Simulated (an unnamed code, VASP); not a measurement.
**Two plane-wave programs on Be2ZnTe2Se**

```xyz
6
Lattice="3.0362 -6.5321 0.0000 3.0362 6.5321 0.0000 0.0000 0.0000 3.4025" Properties=species:S:1:pos:R:3 pbc="T T T"
Be    3.0362   -1.5705    0.0000
Be    3.0362    1.5705    0.0000
Zn    0.0000    0.0000    0.0000
Te    1.5181   -3.2660    1.7012
Te    1.5181    3.2660    1.7012
Se    3.0362    0.0000    1.7012
```

Change from the starting cell: species swapped into the CeAlCu2Ni2 type (Cmmm, No. 65).

Alike in both runs: task relaxation of cell and atoms; functional PBE; k mesh 8 × 8 × 12; occupations gaussian, width 0.1 eV; no spin polarisation.

|  | VASP | unnamed code |
| --- | --- | --- |
| version | VASP 6.6.1 | unnamed code |
| potentials or method | VASP PAW PBE potentials, release 64 (Be, Zn, Te, Se) | scalar-relativistic, plane waves, PAW |
| plane-wave cutoff (eV) | 600 | 420 |
| valence electrons in the cell | 34 | 64 |

VASP gave:

| Property | Result |
| --- | --- |
| gap on the k mesh at the Fermi level, each at its own relaxed structure (eV) | none |
| relaxed volume (Å³/atom) | 22.59 |
| relaxed length of the cell vector where the two differ most in proportion (Å) | 3.340 |

Q: Which values does the unnamed code return?

A: gap on the k mesh at the Fermi level, each at its own relaxed structure (eV): none; relaxed volume (Å³/atom): 22.58; relaxed length of the cell vector where the two differ most in proportion (Å): 3.339.

A gap of «none» marks a metal or a gap that the smearing closes. VASP's potentials hold 34 valence electrons a cell and the unnamed code's 64, so a difference there can come from the potentials and not from the codes.

Spin-orbit coupling is off throughout.

Time and hardware:

- unnamed code: 11 min of wall time on 1 thread of an AMD EPYC (Zen 3), started by `dft run input.yaml --threads 1 --pin off --max-ram 2560MiB --backend cpu --events-out ev --progress --plain --runs-dir out`.

Each run was timed once on a shared host, so it is rough. The unnamed code's time covers its whole relaxation, of 6 steps. The unnamed code was a development build.
